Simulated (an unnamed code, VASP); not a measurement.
# TiSb: VASP beside the unnamed code

```
Ti Sb
1.0
     4.13047    0.00000    0.00000
    -2.06524    3.57710    0.00000
     0.00000    0.00000    6.32521
Ti Sb
2 2
Direct
  0.00000 0.00000 0.00000
  0.00000 0.00000 0.50000
  0.33333 0.66667 0.25000
  0.66667 0.33333 0.75000
```

Change from the starting cell: volume scaled by 1.02, PAW files.

Alike in both runs: task electric field gradients; functional LDA; k mesh 12 × 12 × 7; occupations fermi-dirac, width 0.03 eV; no spin polarisation.

```csv
,VASP,unnamed code
version,VASP 6.6.1,unnamed code
potentials or method,"VASP PAW LDA potentials, release 64 (Ti_sv, Sb)","PAW with the unnamed code's default frozen-core files, scalar-relativistic"
plane-wave cutoff (eV),520,420
valence electrons in the cell,34,54
```

```csv
,VASP,unnamed code,unnamed code less VASP
pressure (GPa),-9.6,-9.8,-0.22
"traceless stress, the component that is largest in VASP (GPa)",-0.47,-0.50,-0.029
size of Vzz on the site where it differs most (V/Å²),50.4,53.6,+3.28
```

LDA's correlation is that of Perdew and Zunger in VASP and of Perdew and Wang (1992) in the unnamed code. VASP's potentials hold 34 valence electrons a cell and the unnamed code's 54, so a difference there can come from the potentials and not from the codes.

Spin-orbit coupling is off throughout.

Time and hardware:

- unnamed code: 10 s of wall time on 1 thread of an AMD EPYC 7R32 (Zen 2), started by `dft run input.yaml --threads 1 --pin off --max-ram 4096MiB --backend cpu --events-out ev --progress --plain --runs-dir out`.

Each run was timed once on a host shared with other jobs, which can slow it. A run may also have computed things that aren't shown. The unnamed code was a development build. These times show the scale of the cost.
